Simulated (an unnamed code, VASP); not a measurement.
**Two plane-wave programs on Zn3Se2S**

Contents of INCAR:

```
SYSTEM = Zn3Se2S
PREC     = Accurate       ! precision mode
ENCUT    = 520            ! plane-wave cutoff, eV
EDIFF    = 1E-7           ! SCF threshold, eV
ISMEAR   = 0              ! smearing method
SIGMA    = 0.1            ! smearing width, eV
LREAL    = .False.        ! projectors in reciprocal space
LASPH    = .True.         ! aspherical terms in the spheres
NELM     = 100            ! most SCF steps
ALGO     = Normal         ! electronic algorithm
ISIF     = 2              ! what is computed and relaxed
LWAVE    = .False.        ! write WAVECAR
LCHARG   = .False.        ! write CHGCAR
GGA      = PE             ! functional
NBANDS   = 36             ! bands
```

KPOINTS

```
regular mesh
0
Gamma
  6 6 2
  0 0 0
```

The input POSCAR:

```
Zn3Se2S
1.0
    3.9859881000      0.0000000000      0.0000000000
   -1.9929941000      3.4519670000      0.0000000000
    0.0000000000      0.0000000000      9.7655902000
Zn Se S
3 2 1
Direct
    0.0000000000      0.0000000000      0.9904880000
    0.6666667000      0.3333333000      0.3330910000
    0.3333333000      0.6666667000      0.6760390000
    0.6666667000      0.3333333000      0.0796640000
    0.3333333000      0.6666667000      0.4216970000
    0.0000000000      0.0000000000      0.7490200000
```

Input for the unnamed code:

```yaml
crystal:
  lattice:
    - [3.9859881, 0.0, 0.0]
    - [-1.9929941, 3.451967, 0.0]
    - [0.0, 0.0, 9.7655902]
  atoms:
    - { symbol: Zn, position: [0.0, 0.0, 0.990488] }
    - { symbol: Zn, position: [0.6666667, 0.3333333, 0.333091] }
    - { symbol: Zn, position: [0.3333333, 0.6666667, 0.676039] }
    - { symbol: Se, position: [0.6666667, 0.3333333, 0.079664] }
    - { symbol: Se, position: [0.3333333, 0.6666667, 0.421697] }
    - { symbol: S, position: [0.0, 0.0, 0.74902] }
basis:
  ecutwfc: 420
kpoints:
  mp_grid: { grid: [6, 6, 2] }
hamiltonian:
  xc: pbe
scf:
  occupations: { method: gaussian, width: 0.1 }
  lower_state_search: "off"
output:
  forces: true
  stress: true
  eigenvalues: true
```

Alike in both runs: task single point; functional PBE; k mesh 6 × 6 × 2; occupations gaussian, width 0.1 eV; no spin polarisation.

```csv
,VASP,unnamed code
version,VASP 6.6.1,unnamed code
potentials or method,"VASP PAW PBE potentials, release 64 (Zn, Se, S)","scalar-relativistic, plane waves, PAW"
plane-wave cutoff (eV),520,420
valence electrons in the cell,54,74
```

VASP gave:

```
gap on the k mesh at the Fermi level (eV) : 1.26
least direct gap on the mesh (eV)         : 1.26
pressure (GPa)                            : 0.2
rms of the force components (eV/Å)        : 0.003
```

Problem. Which values does the unnamed code return?

Solution. gap on the k mesh at the Fermi level (eV): 1.26; least direct gap on the mesh (eV): 1.26; pressure (GPa): 0.0; rms of the force components (eV/Å): 0.003.

Atom by atom the forces differ by 0.002 eV/Å (rms over components). The functional is the same, so the differences come from potentials, cutoffs and numerics. VASP's potentials hold 54 valence electrons a cell and the unnamed code's 74, so a difference there can come from the potentials and not from the codes.

Run times:

|  | unnamed code | VASP |
| --- | --- | --- |
| wall time | 2.2 s | not given |
| run on | 4 threads | 1 core |
| processor | Arm Neoverse V1 | Intel Xeon 8259CL |
| launch command | `dft run input.yaml --threads 4 --pin off --max-ram 8192MiB --backend cpu --events-out ev --progress --plain --runs-dir out` | `mpirun -np 1 vasp_std > vasp.out` |

Each time is that of a single run on a shared host, so it is rough. A run may also have computed things that aren't shown. The unnamed code was a development build. These times show the scale of the cost.
